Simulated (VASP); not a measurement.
## ZrSe3: single point with LDA

The system is ZrSe3.

```
Zr Se
1.0
     5.41090    0.00000    0.00000
     0.00000    3.74880    0.00000
    -1.22942    0.00000    9.36364
Zr Se
2 6
Direct
  0.28500 0.25000 0.65600
  0.71500 0.75000 0.34400
  0.76200 0.25000 0.55400
  0.23800 0.75000 0.44600
  0.45600 0.25000 0.17400
  0.54400 0.75000 0.82600
  0.88800 0.25000 0.16900
  0.11200 0.75000 0.83100
```

```yaml
Program: VASP 6.6.1
Task: single point
Functional: LDA
Potentials_or_basis: VASP PAW LDA potentials, release 64 (Zr_sv, Se)
Cutoff: 500 eV
k_mesh: 4 × 6 × 4
Occupations: gaussian, width 0.01 eV
Spin: no spin polarisation
Dipole_correction: no
Further_INCAR_settings: ALGO = Normal; EDIFF = 1e-06; NBANDS = 40
```

```json
{
 "Pressure": "-2.1 GPa",
 "Largest force": "0.229 eV/Å",
 "Band gap on the k mesh": "0.29 eV (least direct gap 0.57 eV)"
}
```

Forces on the atoms (eV/Å):
```
Zr   0.009  0.000  0.116
Zr  -0.009  0.000 -0.116
Se   0.027  0.000  0.099
Se  -0.027  0.000 -0.099
Se  -0.163  0.000  0.146
Se   0.163  0.000 -0.146
Se   0.177  0.000  0.144
Se  -0.177  0.000 -0.144
```

Stress tensor (GPa, compression positive):
```
-1.90  0.00 -0.02
 0.00 -2.53  0.00
-0.02  0.00 -1.93
```

Levels at points of the mesh, in eV from the valence-band top:
| k point | band 26 | band 27 | band 28 | band 29 | band 30 | band 31 | band 32 | band 33 | band 34 | band 35 |
| --- | --- | --- | --- | --- | --- | --- | --- | --- | --- | --- |
| (0.00, 0.00, 0.00) | -0.70 | -0.68 | -0.58 | -0.12 | 0.00 | 0.64 | 1.01 | 2.64 | 2.83 | 3.04 |
| (0.50, 0.00, 0.00) | -1.67 | -0.97 | -0.55 | -0.36 | -0.29 | 0.31 | 0.65 | 1.11 | 1.20 | 2.05 |
| (0.00, 0.50, 0.00) | -2.25 | -1.69 | -1.69 | -1.15 | -1.15 | 2.38 | 2.38 | 2.77 | 2.77 | 3.35 |
| (0.50, 0.50, 0.00) | -1.95 | -1.82 | -1.82 | -1.32 | -1.32 | 0.55 | 0.55 | 2.42 | 2.42 | 2.78 |
| (0.00, 0.00, 0.50) | -0.74 | -0.69 | -0.59 | -0.15 | -0.10 | 0.48 | 1.18 | 2.65 | 2.80 | 3.06 |
| (0.50, 0.00, 0.50) | -1.60 | -1.48 | -0.89 | -0.44 | -0.41 | 0.32 | 0.55 | 1.14 | 1.23 | 2.10 |
| (0.00, 0.50, 0.50) | -2.24 | -1.90 | -1.90 | -1.14 | -1.14 | 2.41 | 2.41 | 2.78 | 2.78 | 3.32 |
| (0.50, 0.50, 0.50) | -2.10 | -1.67 | -1.67 | -1.42 | -1.42 | 0.55 | 0.55 | 2.51 | 2.51 | 2.77 |

It took 6.8 min on 1 thread of Oxide Virtual Turin-like Processor (shared host), peak memory 0.32 GiB.

A k mesh can miss the band edges.
